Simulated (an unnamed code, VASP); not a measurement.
## Si in VASP and in the unnamed code

```
Si
1.0
     3.83100    0.00000    0.00000
    -1.91550    3.31774    0.00000
     0.00000    0.00000   28.00000
Si
2
Direct
  0.33333 0.66667 0.51786
  0.66667 0.33333 0.48214
```

Alike in both runs: task single point; functional LDA; k mesh 15 × 15 × 1; occupations gaussian, width 0.1 eV; no spin polarisation.

|  | VASP | unnamed code |
| --- | --- | --- |
| version | VASP 6.6.1 | unnamed code |
| potentials or method | VASP PAW LDA potentials, release 64 (Si) | scalar-relativistic, plane waves, PAW |
| plane-wave cutoff (eV) | 520 | 420 |
| valence electrons in the cell | 8 | 8 |

```csv
,VASP,unnamed code,unnamed code less VASP
gap on the k mesh at the Fermi level (eV),none,none,-
rms of the force components (eV/Å),1.273,1.273,+0.0006
"work function, face that differs most (eV)",4.52,4.51,-0.014
```

The unnamed code warns that its potentials were made for another functional, while VASP's fit it. LDA's correlation is that of Perdew and Zunger in VASP and of Perdew and Wang (1992) in the unnamed code. Atom by atom the forces differ by 0.001 eV/Å (rms over components). A gap of «none» marks a metal or a gap that the smearing closes.

Cost of the runs:

- unnamed code: 6.2 s of wall time on 1 thread of an Arm Neoverse V1, started by `dft run input.yaml --threads 1 --pin off --max-ram 3072MiB --backend cpu --events-out ev --progress --plain --runs-dir out`.

Each run was timed once on a host shared with other jobs, which can slow it. A run may also have computed things that aren't shown. The unnamed code was a development build.
